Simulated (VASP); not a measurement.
# WCl4F2 (P-42m) in VASP: single point with PBE

Aim: the single point of WCl4F2 with PBE.

Program: VASP 6.6.1. These are calculated values, not measurements. Logs are shortened: lines on timing, memory, paths and dates and some standing lists are left out, and cuts for length are marked.

## (1) The cell of the first run

Symmetry: P-42m, No. 111, tetragonal system. Conventional cell: a = 4.747 Å, b = 4.747 Å, c = 6.846 Å, α = 90.00°, β = 90.00°, γ = 90.00°. Within 3.1 Å of W (site symmetry -42m) lie 4 Cl at 2.33 Å and 4 F at 2.37 Å. Within 3.1 Å of Cl (site symmetry m) lie 1 W at 2.33 Å and 2 F at 2.50 Å and 1 Cl at 2.87 Å. F (site symmetry 222) has 2 W at 2.37 Å and 4 Cl at 2.50 Å within 3.1 Å.

The cell was generated, and may not be a known phase.

## (2) Single point, PBE

INCAR

```
PREC = Accurate ; ENCUT = 600
EDIFF = 1E-6 ; ISMEAR = 0
SIGMA = 0.15 ; LREAL = False
LASPH = True ; NELM = 120
ALGO = Normal ; ISIF = 2
LWAVE = False ; LCHARG = False
GGA = PE ; NBANDS = 37
GGA_COMPAT = False
```

KPOINTS

```
Automatic mesh
0
Gamma
  2 2 2
```

POSCAR

```
WCl4F2
1.0
    4.7471591015      0.0000000000      0.0000000000
    0.0000000000      4.7471591015      0.0000000000
    0.0000000000      0.0000000000      6.8457324739
W Cl F
1 4 2
Direct
    0.0000000000      0.0000000000      0.0000000000
    0.2134792499      0.7865207501      0.2689082403
    0.7865207501      0.7865207501      0.7310917597
    0.2134792499      0.2134792499      0.7310917597
    0.7865207501      0.2134792499      0.2689082403
    0.0000000000      0.5000000000      0.0000000000
    0.5000000000      0.0000000000      0.0000000000
```

Potentials or basis: VASP PAW PBE potentials, release 64 (W_sv, Cl, F).

Started as:

```bash
cat potpaw_PBE.64/W_sv/POTCAR potpaw_PBE.64/Cl/POTCAR potpaw_PBE.64/F/POTCAR > POTCAR
mpirun -np 1 vasp_std > vasp.out
```

OUTCAR:

```text
PREC = Accurate
   ENCUT = 600
   EDIFF = 1E-6
   ISMEAR = 0
   LREAL = False
   LASPH = True
   NELM = 120
   ISIF = 2
   GGA = PE

 ion  position               nearest neighbor table
   1  0.000  0.000  0.000-   2 2.33   3 2.33   4 2.33   5 2.33   6 2.37   7 2.37   6 2.37   7 2.37

   2  0.213  0.787  0.269-   1 2.33
   3  0.787  0.787  0.731-   1 2.33
   4  0.213  0.213  0.731-   1 2.33
   5  0.787  0.213  0.269-   1 2.33
   6  0.000  0.500  0.000-   1 2.37   1 2.37
   7  0.500  0.000  0.000-   1 2.37   1 2.37

  LATTYP: Found a simple tetragonal cell.
 ALAT       =     4.7471591015
 C/A-ratio  =     1.4420693150

  Lattice vectors:

 A1 = (   4.7471591015,   0.0000000000,   0.0000000000)
 A2 = (   0.0000000000,   4.7471591015,   0.0000000000)
 A3 = (   0.0000000000,   0.0000000000,   6.8457324739)

Analysis of symmetry for initial positions (statically):
=====================================================================
 Subroutine PRICEL returns:
 Original cell was already a primitive cell.

 Routine SETGRP: Setting up the symmetry group for a
 simple tetragonal supercell.

 Subroutine GETGRP returns: Found  8 space group operations
 (whereof  8 operations were pure point group operations)
 out of a pool of 16 trial point group operations.

The static configuration has the point symmetry D_2d.

Analysis of symmetry for dynamics (positions and initial velocities):
=====================================================================
 Subroutine PRICEL returns:
 Original cell was already a primitive cell.

 Routine SETGRP: Setting up the symmetry group for a
 simple tetragonal supercell.

 Subroutine GETGRP returns: Found  8 space group operations
 (whereof  8 operations were pure point group operations)
 out of a pool of 16 trial point group operations.

The dynamic configuration has the point symmetry D_2d.

 Subroutine INISYM returns: Found  8 space group operations
 (whereof  8 operations are pure point group operations),
 and found     1 'primitive' translations

----------------------------------------------------------------------------------------

                                     Primitive cell

  volume of cell :     154.2721

  direct lattice vectors                    reciprocal lattice vectors
[... 80 lines left out ...]
   EDIFFG = 0.1E-04   stopping-criterion for IOM
   NSW    =      0    number of steps for IOM
   IBRION =     -1    ionic relax: 0-MD 1-quasi-New 2-CG
   NFREE  =      0    steps in history (QN), initial steepest desc. (CG)
   ISIF   =      2    stress and relaxation
   ISYM   =      2    0-nonsym 1-usesym 2-fastsym
   POTIM  = 0.5000    time-step for ionic-motion
   TEBEG  =    0.0;   TEEND  =   0.0 temperature during run
   PSTRESS=    0.0 pullay stress
   NELECT =      56.0000    total number of electrons
   NUPDOWN=      -1.0000    fix difference up-down
   EMIN   =  10.00;   EMAX   =-10.00  energy-range for DOS
   EFERMI =   0.00;   METHOD = LEGACY
   ISMEAR =     0;   SIGMA  =   0.15  broadening in eV -4-tet -1-fermi 0-gaus
   EFERMI_NEDOS =   21; number of points for ismear=-14 and -15
   IALGO  =     38    algorithm
   IMIX   =      4    mixing-type and parameters
     AMIX     =   0.40;   BMIX     =  1.00
     AMIX_MAG =   1.60;   BMIX_MAG =  1.00
  volume/ion in A,a.u.               =      22.04       148.73
  Fermi-wavevector in a.u.,A,eV,Ry     =   1.167818  2.206855 18.555597  1.363798
  Thomas-Fermi vector in A             =   2.304313
   LORBIT       =      0    0 simple, 1 ext, 2 COOP (PROOUT), +10 PAW based schemes
   GGA     = PE    functional components
   LHFCALC =     F    Hartree Fock is set to
   AEXX    =    0.0000 exact exchange contribution
   IVDW    =     0    specifies the selected vdW correction
   LEPSILON=     F    determine dielectric tensor
   LRPA    =     F    only Hartree local field effects (RPA)
 non-spin polarized calculation
 Gauss-broadening in eV      SIGMA  =   0.15
  energy-cutoff  :      600.00
  volume of cell :      154.27
 maximum number of plane-waves:      5191
 NGX is ok and might be reduce to    40

 number of electron      55.9999993 magnetization

 Free energy of the ion-electron system (eV)
  ---------------------------------------------------
  ext. energy  EPLUGINS =         0.00000000
  ---------------------------------------------------
  free energy    TOTEN  =       -28.67441960 eV

  energy without entropy =      -28.67344857  energy(sigma->0) =      -28.67393409

 E-fermi :   0.9045     XC(G=0):  -8.5072

 val. band max:        0.5981515867   @ k =   0.5000   0.5000   0.5000
 cond. band min:       1.1734117173   @ k =   0.0000   0.0000   0.0000
 fundamental gap:      0.5752601306
 Fermi energy:         0.9044998830

 k-point     1 :       0.0000    0.0000    0.0000
  band No.  band energies     occupation
      1     -75.5928      2.00000
      2     -39.6211      2.00000
      3     -39.6211      2.00000
      4     -39.4815      2.00000
      5     -21.2927      2.00000
      6     -21.1347      2.00000
[... 229 lines left out ...]
     36       9.7001      0.00000
     37       9.7876      0.00000

------------------------ aborting loop because EDIFF is reached ----------------------------------------

  FORCE on cell =-STRESS in cart. coord.  units (eV):
  Direction    XX          YY          ZZ          XY          YZ          ZX
  --------------------------------------------------------------------------------------
  -------------------------------------------------------------------------------------
  Total       -0.2655948     -0.2655948      0.0314963      0.0000000      0.0000000     -0.0000000
  in kB       -2.7583071     -2.7583071      0.3271020      0.0000000      0.0000000     -0.0000000
  external PRESSURE =      -1.7298374 kB  Pullay stress =       0.0000000 kB

 VOLUME and BASIS-vectors are now :
 -----------------------------------------------------------------------------
  energy-cutoff  :      600.00
  volume of cell :      154.27
      direct lattice vectors                 reciprocal lattice vectors
     4.747159102  0.000000000  0.000000000     0.210652304  0.000000000  0.000000000
     0.000000000  4.747159102  0.000000000     0.000000000  0.210652304  0.000000000
     0.000000000  0.000000000  6.845732474     0.000000000  0.000000000  0.146076407

 POSITION                                       TOTAL-FORCE (eV/Angst)
 -----------------------------------------------------------------------------------
      0.00000      0.00000      0.00000         0.000000     -0.000000     -0.000000
      1.01342      3.73374      1.84087        -0.040584      0.040584     -0.057544
      3.73374      3.73374      5.00486         0.040584      0.040584      0.057544
      1.01342      1.01342      5.00486        -0.040584     -0.040584      0.057544
      3.73374      1.01342      1.84087         0.040584     -0.040584     -0.057544
      0.00000      2.37358      0.00000         0.000000      0.000000     -0.000000
      2.37358      0.00000      0.00000        -0.000000     -0.000000     -0.000000
 -----------------------------------------------------------------------------------
    total drift:                                0.000000      0.000000     -0.000000

  FREE ENERGIE OF THE ION-ELECTRON SYSTEM (eV)
  ---------------------------------------------------
  free  energy   TOTEN  =       -28.6744196029 eV

  energy  without entropy=      -28.6734485692  energy(sigma->0) =      -28.67393409
```

stdout:

```text
POSCAR found type information on POSCAR W ClF
 POSCAR found :  3 types and       7 ions
 scaLAPACK will be used
 LDA part: xc-table for (Slater+PW92), standard interpolation
 POSCAR, INCAR and KPOINTS ok, starting setup
 FFT: planning ... GRIDC
 FFT: planning ... GRID_SOFT
 FFT: planning ... GRID
 WAVECAR not read
 entering main loop
```

It took 45 s on 1 thread of Intel Xeon (Emerald Rapids), shared host; peak memory 0.3 GiB.

Results:

```
Free energy            : -28.6744 eV
Pressure               : -0.2 GPa
Largest force          : 0.081 eV/Å
Band gap on the k mesh : 0.58 eV (least direct gap 0.67 eV)
```

Forces in eV/Å, atoms in the order of the input:
```
W    0.000  0.000  0.000
Cl  -0.041  0.041 -0.058
Cl   0.041  0.041  0.058
Cl  -0.041 -0.041  0.058
Cl   0.041 -0.041 -0.058
F    0.000  0.000  0.000
F    0.000  0.000  0.000
```

Levels at points of the mesh, in eV from the valence-band top:
```tsv
k point	band 24	band 25	band 26	band 27	band 28	band 29	band 30	band 31	band 32	band 33
(0.00, 0.00, 0.00)	-0.64	-0.64	-0.26	-0.09	-0.09	0.58	0.98	1.29	2.80	2.80
(0.50, 0.00, 0.00)	-1.11	-0.72	-0.42	-0.41	-0.33	0.90	1.26	2.20	2.62	2.84
(0.50, 0.50, 0.00)	-0.91	-0.23	-0.18	-0.18	-0.07	1.16	2.34	2.34	2.65	2.94
(0.00, 0.00, 0.50)	-0.74	-0.74	-0.50	-0.08	-0.08	0.67	0.80	1.18	2.76	2.76
(0.50, 0.00, 0.50)	-1.04	-0.92	-0.47	-0.33	-0.27	0.98	1.03	2.44	2.69	2.82
(0.50, 0.50, 0.50)	-1.18	-0.30	-0.01	0.00	0.00	1.02	2.51	2.60	2.60	2.94
```

Caveat: the k points lie up to 0.66 Å⁻¹ apart; spin-orbit coupling is left out, which moves the levels of the heavy elements; this functional lacks dispersion, which binds layers or chains, so the pressure and a relaxed spacing across them are unreliable. A k mesh can miss the band edges.
